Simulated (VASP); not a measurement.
Runs of VASP 6.6.1 on TiAl. The structure is that of space group Pm-3m (No. 221), or close to it. The cells are those of the table. 

```tsv
cell	gap on the mesh (eV)	pressure (GPa)
a = 3.018 Å, 2 atoms	none	(b)
a = 2.991 Å, 2 atoms	none	30.3
a = 2.963 Å, 2 atoms	none	(a)
a = 3.071 Å, 2 atoms	none	14.5
a = 2.935 Å, 2 atoms	none	44.4
```

Alike in all rows: task single point; level r2SCAN; potentials or basis VASP PAW PBE potentials, release 64 (Ti_sv, Al); no spin polarisation; k mesh 8 × 8 × 8; cutoff (eV) 550; smearing fermi-dirac 0.1 eV.

Problem. Estimate the missing entries.

Solution. (a) 36.9; (b) 24.5.

Caveats: the cell stands under pressure; the PAW data sets were made with another functional, which shifts forces and pressure a little.

A gap of «none» marks levels without a gap at the run's occupations.

Cost: 5 timed runs behind this (r2SCAN single point; inputs of 2 atoms) took 20 to 59 s of wall time each (median 56 s), on one MPI rank of Intel Xeon (Emerald Rapids) or Intel Xeon 8481C. The hosts were shared, so the times are rough.
